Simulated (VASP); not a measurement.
GaN, 2 atoms in the cell. It takes space group R3m (No. 160, trigonal). The conventional cell has a = 3.106 Å, b = 3.106 Å, c = 8.217 Å, α = 90.00°, β = 90.00°, γ = 120.00°. Ga (site symmetry 3m) has 4 N at 1.92 to 2.05 Å within 2.5 Å. N (site symmetry 3m) has 4 Ga at 1.92 to 2.05 Å within 2.5 Å.  This cell differs from its parent crystal: ratio of the length along [111] to the lengths across it x 1.08, volume and fractional coordinates fixed.

* Program: VASP 6.6.1
* Task: single point
* Functional: r2SCAN
* Potentials or basis: VASP PAW PBE potentials, release 64 (Ga_d, N)
* Cutoff: 520 eV
* k mesh: 12 × 12 × 12
* Occupations: gaussian, width 0.05 eV
* Spin: no spin polarisation
* Dipole correction: no
* Further INCAR settings: ALGO = Normal; EDIFF = 1e-06; NBANDS = 16

Potentials or basis: VASP PAW PBE potentials, release 64 (Ga_d, N).

Launch:

```bash
$ cat potpaw_PBE.64/Ga_d/POTCAR potpaw_PBE.64/N/POTCAR > POTCAR
$ cp INCAR.step1 INCAR
$ mpirun -np 1 vasp_std > vasp.out
$ cp INCAR.step2 INCAR
$ mpirun -np 1 vasp_std > vasp.out
```

Hardware: 1 thread of Intel(R) Xeon(R) Platinum 8559C (Emerald Rapids) (shared host).

Question: Estimate the wall time of this run.

Answer: It took 90 s on 1 thread of Intel(R) Xeon(R) Platinum 8559C (Emerald Rapids), with other jobs on the host, peak memory 0.19 GiB. Counts: k points 189.
